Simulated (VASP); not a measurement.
Write the native input for VASP 6.6.1 that does the following.

```yaml
Task: single point
Functional: PBEsol
Potentials_or_basis: VASP PAW PBE potentials, release 64 (Ac, S)
Cutoff: 520 eV
k_mesh: 10 × 10 × 10
Occupations: gaussian, width 0.05 eV
Spin: no spin polarisation
Dipole_correction: no
Further_INCAR_settings: ALGO = Normal; EDIFF = 1e-06; NBANDS = 16
```

The structure of AcS lies in POSCAR:

```
AcS
1.0
    3.6936792980      0.0000000000      0.0000000000
    0.0000000000      3.6936792980      0.0000000000
    0.0000000000      0.0000000000      3.6936792980
Ac S
1 1
Direct
    0.0000000000      0.0000000000      0.0000000000
    0.5000000000      0.5000000000      0.5000000000
```

These files were run (other wordings do the same):

INCAR

```
SYSTEM = AcS
  PREC = Accurate
  ENCUT = 520
  EDIFF = 1E-6
  ISMEAR = 0
  SIGMA = 0.05
  LREAL = .False.
  LASPH = .True.
  NELM = 60
  ALGO = Normal
  ISIF = 2
  LWAVE = .False.
  LCHARG = .False.
  GGA = PS
  NBANDS = 16
```

KPOINTS

```
regular mesh
0
Gamma
  10 10 10
  0 0 0
```

Potentials or basis: VASP PAW PBE potentials, release 64 (Ac, S).

The run is started by

```console
$ cat potpaw_PBE.64/Ac/POTCAR potpaw_PBE.64/S/POTCAR > POTCAR
$ mpirun -np 1 vasp_std > vasp.out
```

Results of the run:

The pressure is -2.4 GPa and the band gap on the k mesh is zero (an odd number of electrons rules out a gap without spin polarisation).

Caveat: the PAW data sets were made with another functional, which shifts forces and pressure a little; spin-orbit coupling is left out, which moves the levels of the heavy elements; an odd number of electrons without spin polarisation forces a metal; a magnetic or distorted state may lie lower.

Run time: 15 s on 1 thread of Intel(R) Xeon(R) 6975P-C (Granite Rapids) (shared host), peak memory 0.19 GiB.
